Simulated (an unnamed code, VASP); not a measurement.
**One calculation of CaB6, two programs**

```xyz
7
Lattice="4.1270 0.0000 0.0000 0.0000 4.1270 0.0000 0.0000 0.0000 4.1270" Properties=species:S:1:pos:R:3 pbc="T T T"
Ca    2.0635    2.0635    2.0635
B     0.0000    0.0000    1.2317
B     0.0000    0.0000    2.8954
B     1.2317    0.0000    0.0000
B     2.8954    0.0000    0.0000
B     0.0000    1.2317    0.0000
B     0.0000    2.8954    0.0000
```

Alike in both runs: task relaxation of cell and atoms; functional PBEsol; k mesh 10 × 10 × 10; occupations gaussian, width 0.1 eV; no spin polarisation.

```csv
,VASP,unnamed code
version,VASP 6.6.1,unnamed code
potentials or method,"VASP PAW PBE potentials, release 64 (Ca_sv, B)","scalar-relativistic, plane waves, PAW"
plane-wave cutoff (eV),600,420
valence electrons in the cell,28,28
```

```tsv
	VASP	unnamed code	unnamed code less VASP
gap on the k mesh at the Fermi level, each at its own relaxed structure (eV)	0.05	0.04	-0.006
relaxed volume (Å³/atom)	10.06	10.04	-0.017
relaxed length of the cell vector where the two differ most in proportion (Å)	4.130	4.127	-0.0024
```

VASP's potentials were made for PBE, not for PBEsol.

Run times:

|  | VASP | unnamed code |
| --- | --- | --- |
| wall time | not given | 6.3 s |
| run on | 1 core | 2 threads |
| processor | Intel Xeon Platinum 8275CL (Skylake/Cascade Lake) | Intel Xeon Platinum 8488C (Sapphire Rapids) |
| launch command | `mpirun -np 1 vasp_std > vasp.out` | `dft run input.yaml --threads 2 --pin off --max-ram 5120MiB --backend cpu --events-out ev --progress --plain --runs-dir out` |

Each run was timed once on a host shared with other jobs, which can slow it. The unnamed code's time covers its whole relaxation, of 4 steps. The unnamed code was a development build. These times show the scale of the cost.
